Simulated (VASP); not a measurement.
# Al2O3 in VASP: a series of runs

Al2O3 is run at these levels: LDA; tasks: single point.

Everything below comes from runs of VASP 6.6.1. Logs are shortened: lines on timing, memory, paths and dates and some standing lists are left out, and cuts for length are marked.

### 1 The cell of the first run

The typed cell holds 5 atoms: a = 6.021 Å, b = 6.021 Å, c = 6.021 Å, α = 28.87°, β = 28.87°, γ = 28.87°.

### 2 Single point, LDA

The input, INCAR:

```
PREC = Accurate ; ENCUT = 600
EDIFF = 1E-6 ; ISMEAR = 0
SIGMA = 0.01 ; LREAL = False
LASPH = True ; NELM = 120
ALGO = Normal ; ISIF = 2
LWAVE = False ; LCHARG = True
GGA = CA ; LELF = True
LVHAR = True ; NBANDS = 20
GGA_COMPAT = False
```

The input, KPOINTS:

```
regular mesh
0
Gamma
  5 5 5
```

The input, POSCAR:

```
Al2O3
1.0
    1.5008430000      0.8665120000      5.7667140000
   -1.5008430000      0.8665120000      5.7667140000
    0.0000000000     -1.7330250000      5.7667140000
Al O
2 3
Direct
    0.8087055033      0.8064471187      0.8058194512
    0.3116158145      0.3081449662      0.3020140052
    0.9647443679      0.9731390727      0.9782015907
    0.4124621738      0.4219125251      0.4190859930
    0.1949952578      0.1868122755      0.1959743892
```

Potentials or basis: VASP PAW LDA potentials, release 64 (Al, O).

Launch:

```bash
cat potpaw_LDA.64/Al/POTCAR potpaw_LDA.64/O/POTCAR > POTCAR
mpirun -np 1 vasp_std > vasp.out
```

OUTCAR:

```text
PREC = Accurate
   ENCUT = 600
   EDIFF = 1E-6
   ISMEAR = 0
   LREAL = False
   LASPH = True
   NELM = 120
   ISIF = 2
   GGA = CA

 ion  position               nearest neighbor table
   1  0.809  0.806  0.806-   5 1.94   5 1.95   5 1.97   4 1.97   4 1.99   4 1.99   2 3.35   2 3.36
                             2 3.36   2 3.36
   2  0.312  0.308  0.302-   3 1.70   3 1.73   3 1.76   4 1.91   5 1.98   1 3.35   1 3.36   1 3.36
                             1 3.36
   3  0.965  0.973  0.978-   2 1.70   2 1.73   2 1.76
   4  0.412  0.422  0.419-   2 1.91   1 1.97   1 1.99   1 1.99
   5  0.195  0.187  0.196-   1 1.94   1 1.95   1 1.97   2 1.98

  LATTYP: Found a trigonal (rhomboedric) cell.
 ALAT       =     6.0214917682
 COS(alpha) =     0.8757511207

  Lattice vectors:

 A1 = (   1.5008430000,   0.8665120000,   5.7667140000)
 A2 = (  -1.5008430000,   0.8665120000,   5.7667140000)
 A3 = (   0.0000000000,  -1.7330250000,   5.7667140000)

Analysis of symmetry for initial positions (statically):
=====================================================================
 Subroutine PRICEL returns:
 Original cell was already a primitive cell.

 Routine SETGRP: Setting up the symmetry group for a
 trigonal (rhombohedral) supercell.

 Subroutine GETGRP returns: Found  1 space group operations
 (whereof  1 operations were pure point group operations)
 out of a pool of 12 trial point group operations.

The static configuration has the point symmetry C_1 .

Analysis of symmetry for dynamics (positions and initial velocities):
=====================================================================
 Subroutine PRICEL returns:
 Original cell was already a primitive cell.

 Routine SETGRP: Setting up the symmetry group for a
 trigonal (rhombohedral) supercell.

 Subroutine GETGRP returns: Found  1 space group operations
 (whereof  1 operations were pure point group operations)
 out of a pool of 12 trial point group operations.

The dynamic configuration has the point symmetry C_1 .

 Subroutine INISYM returns: Found  1 space group operations
 (whereof  1 operations are pure point group operations),
 and found     1 'primitive' translations

----------------------------------------------------------------------------------------

                                     Primitive cell

  volume of cell :      44.9976

  direct lattice vectors                    reciprocal lattice vectors
     1.500843000  0.866512000  5.766714000     0.333146105  0.192341944  0.057803005
    -1.500843000  0.866512000  5.766714000    -0.333146105  0.192341944  0.057803005
[... 94 lines left out ...]
   NSW    =      0    number of steps for IOM
   IBRION =     -1    ionic relax: 0-MD 1-quasi-New 2-CG
   NFREE  =      0    steps in history (QN), initial steepest desc. (CG)
   ISIF   =      2    stress and relaxation
   ISYM   =      2    0-nonsym 1-usesym 2-fastsym
   POTIM  = 0.5000    time-step for ionic-motion
   TEBEG  =    0.0;   TEEND  =   0.0 temperature during run
   PSTRESS=    0.0 pullay stress
   NELECT =      24.0000    total number of electrons
   NUPDOWN=      -1.0000    fix difference up-down
   EMIN   =  10.00;   EMAX   =-10.00  energy-range for DOS
   EFERMI =   0.00;   METHOD = LEGACY
   ISMEAR =     0;   SIGMA  =   0.01  broadening in eV -4-tet -1-fermi 0-gaus
   EFERMI_NEDOS =   21; number of points for ismear=-14 and -15
   IALGO  =     38    algorithm
   IMIX   =      4    mixing-type and parameters
     AMIX     =   0.40;   BMIX     =  1.00
     AMIX_MAG =   1.60;   BMIX_MAG =  1.00
  volume/ion in A,a.u.               =       9.00        60.73
  Fermi-wavevector in a.u.,A,eV,Ry     =   1.327645  2.508886 23.982196  1.762642
  Thomas-Fermi vector in A             =   2.456942
   LORBIT       =      0    0 simple, 1 ext, 2 COOP (PROOUT), +10 PAW based schemes
   GGA     = CA    functional components
   LHFCALC =     F    Hartree Fock is set to
   AEXX    =    0.0000 exact exchange contribution
   IVDW    =     0    specifies the selected vdW correction
   LEPSILON=     F    determine dielectric tensor
   LRPA    =     F    only Hartree local field effects (RPA)
 non-spin polarized calculation
 Gauss-broadening in eV      SIGMA  =   0.01
  energy-cutoff  :      600.00
  volume of cell :       45.00
 maximum number of plane-waves:      1518
   NGX = 23   NGY = 23   NGZ = 23

 number of electron      24.0000000 magnetization

 Free energy of the ion-electron system (eV)
  ---------------------------------------------------
  ext. energy  EPLUGINS =         0.00000000
  ---------------------------------------------------
  free energy    TOTEN  =       -40.94773545 eV

  energy without entropy =      -40.94773545  energy(sigma->0) =      -40.94773545

 E-fermi :   6.0992     XC(G=0): -11.8367

 val. band max:        6.0323554313   @ k =   0.0000   0.0000   0.0000
 cond. band min:      10.2358012528   @ k =   0.0000   0.0000   0.0000
 fundamental gap:      4.2034458216
 Fermi energy:         6.0991606688

 k-point     1 :       0.0000    0.0000    0.0000
  band No.  band energies     occupation
      1     -13.6045      2.00000
      2     -11.8135      2.00000
      3     -10.5854      2.00000
      4       0.9930      2.00000
      5       1.5007      2.00000
      6       2.0150      2.00000
[... 541 lines left out ...]
     19      18.9141      0.00000
     20      20.5194      0.00000

 [... further k-points ...]

------------------------ aborting loop because EDIFF is reached ----------------------------------------

  FORCE on cell =-STRESS in cart. coord.  units (eV):
  Direction    XX          YY          ZZ          XY          YZ          ZX
  --------------------------------------------------------------------------------------
  -------------------------------------------------------------------------------------
  Total       -0.0542584     -1.3233608     -1.1658512      0.3656605      0.0179076     -0.0617871
  in kB       -1.9319129    -47.1193364    -41.5110793     13.0196381      0.6376164     -2.1999807
  external PRESSURE =     -30.1874429 kB  Pullay stress =       0.0000000 kB

 VOLUME and BASIS-vectors are now :
 -----------------------------------------------------------------------------
  energy-cutoff  :      600.00
  volume of cell :       45.00
      direct lattice vectors                 reciprocal lattice vectors
     1.500843000  0.866512000  5.766714000     0.333146105  0.192341944  0.057803005
    -1.500843000  0.866512000  5.766714000    -0.333146105  0.192341944  0.057803005
     0.000000000 -1.733025000  5.766714000     0.000000000 -0.384683888  0.057802972

 POSITION                                       TOTAL-FORCE (eV/Angst)
 -----------------------------------------------------------------------------------
      0.00339      0.00304     13.96105        -0.022980     -0.073092     -0.045778
      0.00521      0.01363      5.31561        -0.530021     -0.783821     -0.079611
     -0.01260     -0.01605     16.81623         0.547504      0.767338     -0.110432
     -0.01418     -0.00329      7.22835         0.137771      0.008515     -0.065404
      0.01228     -0.00879      3.33190        -0.132274      0.081059      0.301225
 -----------------------------------------------------------------------------------
    total drift:                               -0.000031     -0.000033     -0.000172

  FREE ENERGIE OF THE ION-ELECTRON SYSTEM (eV)
  ---------------------------------------------------
  free  energy   TOTEN  =       -40.9477354450 eV

  energy  without entropy=      -40.9477354450  energy(sigma->0) =      -40.94773545
```

OSZICAR:

```text
N       E                     dE             d eps       ncg     rms          rms(c)
DAV:   1     0.893613637036E+02    0.89361E+02   -0.13620E+04  2520   0.126E+03
DAV:   2    -0.405855550630E+02   -0.12995E+03   -0.12661E+03  2896   0.255E+02
DAV:   3    -0.457529379287E+02   -0.51674E+01   -0.51510E+01  3364   0.501E+01
DAV:   4    -0.457785015306E+02   -0.25564E-01   -0.25560E-01  3080   0.394E+00
DAV:   5    -0.457786804229E+02   -0.17889E-03   -0.17889E-03  3276   0.328E-01    0.130E+01
DAV:   6    -0.410935629136E+02    0.46851E+01   -0.14411E+01  2884   0.264E+01    0.490E+00
DAV:   7    -0.410095185537E+02    0.84044E-01   -0.36647E-01  2988   0.406E+00    0.238E+00
DAV:   8    -0.409559752564E+02    0.53543E-01   -0.34904E-02  3136   0.179E+00    0.816E-01
DAV:   9    -0.409476620708E+02    0.83132E-02   -0.83526E-03  3308   0.789E-01    0.167E-01
DAV:  10    -0.409477514096E+02   -0.89339E-04   -0.50657E-04  2912   0.167E-01    0.643E-02
DAV:  11    -0.409477357830E+02    0.15627E-04   -0.45345E-05  3312   0.642E-02    0.321E-02
DAV:  12    -0.409477355171E+02    0.26594E-06   -0.16064E-05  2992   0.329E-02    0.843E-03
DAV:  13    -0.409477354450E+02    0.72087E-07   -0.96098E-07  1920   0.889E-03
   1 F= -.40947735E+02 E0= -.40947735E+02  d E =-.187160E-23
```

Wall time 2.1 min (1 thread of Intel Xeon 8481C, shared host); peak memory 0.27 GiB.

What came out:

- Free energy: -40.9477 eV
- Pressure: -3.0 GPa
- Largest force: 0.950 eV/Å
- Band gap on the k mesh: 4.20 eV

Forces on the atoms (eV/Å):
```
Al  -0.023 -0.073 -0.046
Al  -0.530 -0.784 -0.080
O    0.548  0.767 -0.110
O    0.138  0.009 -0.065
O   -0.132  0.081  0.301
```

Levels at points of the mesh, in eV from the valence-band top:
```tsv
k point	band 10	band 11	band 12	band 13	band 14	band 15
(0.00, 0.00, 0.00)	-1.08	-0.99	0.00	4.20	7.49	7.69
```

Caveat: the k points lie up to 0.49 Å⁻¹ apart. A k mesh can miss the band edges.

### 3 Single point, LDA

The input, INCAR:

```
SYSTEM = Al2O3
  ALGO = Normal
  EDIFF = 1E-6
  ENCUT = 600
  GGA = CA
  GGA_COMPAT = .False.
  ISIF = 2
  ISMEAR = 0
  LASPH = .True.
  LCHARG = .False.
  LREAL = .False.
  LWAVE = .False.
  NBANDS = 20
  NELM = 120
  PREC = Accurate
  SIGMA = 0.01
```

The input, KPOINTS:

```
k-points
0
Gamma
  5 5 5
  0 0 0
```

The input, POSCAR:

```
Al2O3
1.0
    1.5008430000      0.8665120000      5.7667140000
   -1.5008430000      0.8665120000      5.7667140000
    0.0000000000     -1.7330250000      5.7667140000
Al O
2 3
Direct
    0.8070610000      0.8070610000      0.8070610000
    0.3067400000      0.3067400000      0.3067400000
    0.9718270000      0.9718270000      0.9718270000
    0.4178760000      0.4178760000      0.4178760000
    0.1934950000      0.1934950000      0.1934950000
```

Potentials or basis: VASP PAW LDA potentials, release 64 (Al, O).

Launch:

```bash
cat potpaw_LDA.64/Al/POTCAR potpaw_LDA.64/O/POTCAR > POTCAR
mpirun -np 1 vasp_std > vasp.out
```

Run time: 45 s. Hardware: 1 thread of Intel Xeon (Emerald Rapids), shared host; peak memory 0.24 GiB.

The run converged. Its results:

```yaml
Free_energy: -40.9692 eV
Pressure: -3.4 GPa
Largest_force: 0.020 eV/Å
Band_gap_on_the_k_mesh: 4.22 eV
```

Forces on the atoms (eV/Å):
```
Al   0.000  0.000 -0.020
Al   0.000  0.000  0.002
O    0.000  0.000 -0.002
O    0.000  0.000  0.015
O    0.000  0.000  0.004
```

Stress tensor (GPa, compression positive):
```
-2.92  0.00  0.00
 0.00 -2.92  0.00
 0.00  0.00 -4.32
```

Levels at points of the mesh, in eV from the valence-band top:
```tsv
k point	band 10	band 11	band 12	band 13	band 14	band 15
(0.00, 0.00, 0.00)	-1.04	-1.04	0.00	4.22	7.51	7.68
```

Caveat: the k points lie up to 0.49 Å⁻¹ apart.

### 4 Single point, LDA

The input, INCAR:

```
ALGO = Normal
EDIFF = 1E-6
ENCUT = 600
GGA_COMPAT = F
ISIF = 2
ISMEAR = 0
LASPH = T
LCHARG = T
LELF = T
LREAL = F
LVHAR = T
LWAVE = F
NBANDS = 20
NELM = 120
PREC = Accurate
SIGMA = 0.01
```

The input, KPOINTS:

```
k-points
0
Gamma
  5 5 5
```

The input, POSCAR:

```
Al2O3
1.0
    1.5008430000      0.8665120000      5.7667140000
   -1.5008430000      0.8665120000      5.7667140000
    0.0000000000     -1.7330250000      5.7667140000
Al O
2 3
Direct
    0.8157097131      0.8029648083      0.8010322094
    0.3217537353      0.3170499552      0.2902297993
    0.9525591528      0.9751083562      0.9899818462
    0.3891373534      0.4380107314      0.4244054068
    0.2015955755      0.1595996705      0.2068220711
```

Launch:

```bash
cat potpaw_LDA.64/Al/POTCAR potpaw_LDA.64/O/POTCAR > POTCAR
mpirun -np 1 vasp_std > vasp.out
```

Run time: 2.4 min. Hardware: 1 thread of Intel Xeon 8481C, shared host; peak memory 0.27 GiB.

Results (log left out):

* Free energy: -40.7043 eV
* Pressure: 0.0 GPa
* Largest force: 2.808 eV/Å
* Band gap on the k mesh: 4.11 eV

Forces in eV/Å, atoms in the order of the input:
```
Al  -0.170 -0.503  0.001
Al  -1.528 -2.323 -0.394
O    1.535  2.176 -0.486
O    0.834  0.106 -0.295
O   -0.671  0.544  1.175
```

Stress tensor (GPa, compression positive):
```
 6.94  2.60 -1.71
 2.60 -6.02  0.46
-1.71  0.46 -0.94
```

Levels at points of the mesh, in eV from the valence-band top:
| k point | band 8 | band 9 | band 10 | band 11 | band 12 | band 13 | band 14 | band 15 | band 16 | band 17 |
| --- | --- | --- | --- | --- | --- | --- | --- | --- | --- | --- |
| (0.00, 0.00, 0.00) | -2.02 | -1.99 | -1.29 | -0.81 | 0.00 | 4.11 | 7.42 | 7.69 | 12.07 | 12.26 |

Caveat: the k points lie up to 0.49 Å⁻¹ apart; forces of over 1 eV/Å act on the atoms, so gaps and moduli don't describe the material at rest. A k mesh can miss the band edges.

### 5 Summary

```tsv
cell	gap on the mesh (eV)	pressure (GPa)	largest force (eV/Å)
as given, atomic positions A	4.20	-3.0	0.95
as given, atomic positions B	4.22	-3.4	0.02
as given, atomic positions C	4.11	0.0	2.81
```

Alike in all rows: task single point; level LDA; potentials or basis VASP PAW LDA potentials, release 64 (Al, O); no spin polarisation; k mesh 5 × 5 × 5; cutoff (eV) 600; smearing gaussian 0.01 eV.

Caveats: all runs use coarse meshes; forces of over 1 eV/Å act on the atoms, so gaps and moduli don't describe the material at rest (at least some runs).

Total energies depend on the potentials used, so only differences within one code and one set of settings carry meaning.
